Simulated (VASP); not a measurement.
Input of a VASP 6.6.1 run:

Contents of INCAR:

```
SYSTEM = CrCo
PREC = Accurate
ENCUT = 520
EDIFF = 1E-6
ISMEAR = 0
SIGMA = 0.1
LREAL = .FALSE.
LASPH = .TRUE.
NELM = 80
ALGO = Fast
ISIF = 2
LWAVE = .FALSE.
LCHARG = .FALSE.
GGA = PE
NBANDS = 29
```

The input KPOINTS:

```
Automatic mesh
0
G
  18 18 10
  0 0 0
```

The input POSCAR:

```
CrCo
1.0
    3.4929987346      0.0000000000      0.0000000000
   -1.7464993673      3.0250256395      0.0000000000
    0.0000000000      0.0000000000      4.7260298236
Cr Co
2 2
Direct
    0.3333333333      0.6666666667      0.2500000000
    0.6666666667      0.3333333333      0.7500000000
    0.0000000000      0.0000000000      0.0000000000
    0.0000000000      0.0000000000      0.5000000000
```

Potentials or basis: VASP PAW PBE potentials, release 64 (Cr_pv, Co).

The run is started by

```bash
$ cat potpaw_PBE.64/Cr_pv/POTCAR potpaw_PBE.64/Co/POTCAR > POTCAR
$ mpirun -np 1 vasp_std > vasp.out
```

Question: Estimate the band gap on the k mesh.

Answer: Zero (bands 21 and 22 overlap by 0.89 eV).

Question: Estimate the pressure.

Answer: -0.7 GPa.

Caveat: the run has no spin polarisation. Spin polarisation is off, so any magnetic state and its effect on volume and gap are missing.

Timing: the PBE single point behind this (4 atoms in its input) took 8.9 min (wall time) on one MPI rank of Intel Xeon Platinum 8488C (Sapphire Rapids). The host was shared, so the time is rough.
